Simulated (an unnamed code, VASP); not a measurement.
Na2C: VASP beside the unnamed code

INCAR

```
SYSTEM = Na2C
PREC = Accurate
ENCUT = 600
EDIFF = 1E-7
ISMEAR = 0
SIGMA = 0.1
LREAL = .False.
LASPH = .True.
NELM = 150
ALGO = Normal
ISIF = 3
LWAVE = .False.
LCHARG = .False.
ISPIN = 2
MAGMOM = 0 0 0.43
LORBIT = 11
GGA = PE
IBRION = 2
NSW = 90
EDIFFG = -0.04
```

Contents of KPOINTS:

```
Automatic mesh
0
Gamma
  8 8 8
  0 0 0
```

The input POSCAR:

```
Na2C
1.0
   -1.6887678911      1.6887678911      4.1427587328
    1.6887678911     -1.6887678911      4.1427587328
    1.6887678911      1.6887678911     -4.1427587328
Na C
2 1
Direct
    0.6650000000      0.6650000000      0.0000000000
    0.3350000000      0.3350000000      0.0000000000
    0.0000000000      0.0000000000      0.0000000000
```

Input for the unnamed code:

```yaml
crystal:
  lattice:
    - [-1.6887678911, 1.6887678911, 4.1427587328]
    - [1.6887678911, -1.6887678911, 4.1427587328]
    - [1.6887678911, 1.6887678911, -4.1427587328]
  atoms:
    - { symbol: Na, position: [0.665, 0.665, 0.0] }
    - { symbol: Na, position: [0.335, 0.335, 0.0] }
    - { symbol: C, position: [0.0, 0.0, 0.0], spin: 0.43 }
basis:
  ecutwfc: 420
kpoints:
  mp_grid: { grid: [8, 8, 8] }
hamiltonian:
  xc: pbe
scf:
  occupations: { method: gaussian, width: 0.1 }
  lower_state_search: "off"
output:
  forces: true
  stress: true
  eigenvalues: true
  populations: true
magnetization:
  spin_polarized: true
relax:
  adjacent_minimum: "off"
  f_tol: 0.04
  max_steps: 70
  cell: { stress_tol: 0.4 }
```

Alike in both runs: task relaxation of cell and atoms; functional PBE; k mesh 8 × 8 × 8; occupations gaussian, width 0.1 eV; collinear spin.

```csv
,VASP,unnamed code
version,VASP 6.6.1,unnamed code
potentials or method,"VASP PAW PBE potentials, release 64 (Na_pv, C), cutoff 600 eV","scalar-relativistic, plane waves, PAW"
valence electrons in the cell,18,22
```

```csv
,VASP,unnamed code,unnamed code less VASP
"gap on the k mesh at the Fermi level, each at its own relaxed structure (eV)",none,none,-
net moment per atom (μB),0.16,0.14,-0.017
size of the moment on the site where the two differ most (μB),0.23,0.35,+0.114
relaxed volume (Å³/atom),18.51,19.59,+1.087
relaxed length of the cell vector where the two differ most in proportion (Å),5.913,6.297,+0.3839
```

Site moments also hang on the region over which each program counts them. A gap of «none» marks a metal or a gap that the smearing closes. One of these differences is far larger than is usual between the two programs; its cause wasn't traced. VASP's potentials hold 18 valence electrons a cell and the unnamed code's 22, so a difference there can come from the potentials and not from the codes. The unnamed code's warnings: cell relax basis refresh.

Noted on VASP's run: the volume moved by over 15 %.

Time and hardware:

|  | VASP | unnamed code |
| --- | --- | --- |
| wall time | not given | 106 s |
| run on | 1 core | 1 thread |
| processor | Intel Xeon 6975P-C (Granite Rapids) | Arm Neoverse V2 |
| launch command | `mpirun -np 1 vasp_std > vasp.out` | `dft run input.yaml --threads 1 --pin off --max-ram 2560MiB --backend cpu --events-out ev --progress --plain --runs-dir out` |

Each run was timed once on a shared host, so it is rough. The unnamed code's time covers its whole relaxation, of 17 steps. The unnamed code was a development build.
